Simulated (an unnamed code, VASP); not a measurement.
**MgSe in VASP and in the unnamed code**

```
CELL_PARAMETERS angstrom
4.10014 0.00000 0.00000
0.00000 5.79848 0.00000
0.00000 0.00000 4.30029
ATOMIC_POSITIONS crystal
Mg 0.00000 0.00508 0.00000
Mg 0.50000 0.50508 0.50000
Se 0.00000 0.24492 0.50000
Se 0.50000 0.74492 0.00000
```

Alike in both runs: task single point; functional PBEsol; k mesh 8 × 6 × 6; occupations gaussian, width 0.02 eV; no spin polarisation.

```csv
,VASP,unnamed code
version,VASP 6.6.1,unnamed code
potentials or method,"VASP PAW PBE potentials, release 64 (Mg, Se), cutoff 600 eV","scalar-relativistic, plane waves, PAW"
valence electrons in the cell,16,52
```

```tsv
	VASP	unnamed code	unnamed code less VASP
gap on the k mesh at the Fermi level (eV)	2.46	2.46	-0.002
least direct gap on the mesh (eV)	2.46	2.46	-0.002
pressure (GPa)	1.1	1.1	0.00
traceless stress, the component that is largest in VASP (GPa)	-1.10	-1.09	+0.010
```

VASP's potentials were made for PBE, not for PBEsol. VASP's potentials hold 16 valence electrons a cell and the unnamed code's 52, so a difference there can come from the potentials and not from the codes.

How long it took:

|  | VASP | unnamed code |
| --- | --- | --- |
| wall time | not given | 11 s |
| run on | 1 core | 4 threads |
| processor | Intel Xeon 8259CL | Arm Neoverse V1 |
| launch command | `mpirun -np 1 vasp_std > vasp.out` | `dft run input.yaml --threads 4 --pin off --max-ram 10240MiB --backend cpu --events-out ev --progress --plain --runs-dir out` |

Each run was timed once on a host shared with other jobs, which can slow it. A time includes anything else that the run computed. The unnamed code was a development build. These times show the scale of the cost.
